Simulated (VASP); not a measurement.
AlAs, 2 atoms in the cell. Symmetry: F-43m, No. 216, cubic system. Conventional cell: a = 5.678 Å, b = 5.678 Å, c = 5.678 Å, α = 90.00°, β = 90.00°, γ = 90.00°. Within 3.2 Å of Al (site symmetry -43m) lie 4 As at 2.46 Å. Within 3.2 Å of As (site symmetry -43m) lie 4 Al at 2.46 Å. 

```yaml
Program: VASP 6.6.1
Task: single point
Functional: PBE
Potentials_or_basis: VASP PAW PBE potentials, release 64 (Al, As)
Cutoff: 500 eV
k_mesh: 4 × 4 × 4
Occupations: gaussian, width 0.01 eV
Spin: no spin polarisation
Dipole_correction: no
Further_INCAR_settings: ALGO = Normal; EDIFF = 1e-06; NBANDS = 11
```

Potentials or basis: VASP PAW PBE potentials, release 64 (Al, As).

Run with:

```console
$ cat potpaw_PBE.64/Al/POTCAR potpaw_PBE.64/As/POTCAR > POTCAR
$ mpirun -np 1 vasp_std > vasp.out
```

Hardware: 1 thread of Intel(R) Xeon(R) 6975P-C (Granite Rapids), with other jobs on the host.

Problem. How long does it take, and how much memory?

Solution. Run time: 6 s on 1 thread of Intel(R) Xeon(R) 6975P-C (Granite Rapids) (shared host), peak memory 0.15 GiB. Counts: scf iterations 12, k points 8.
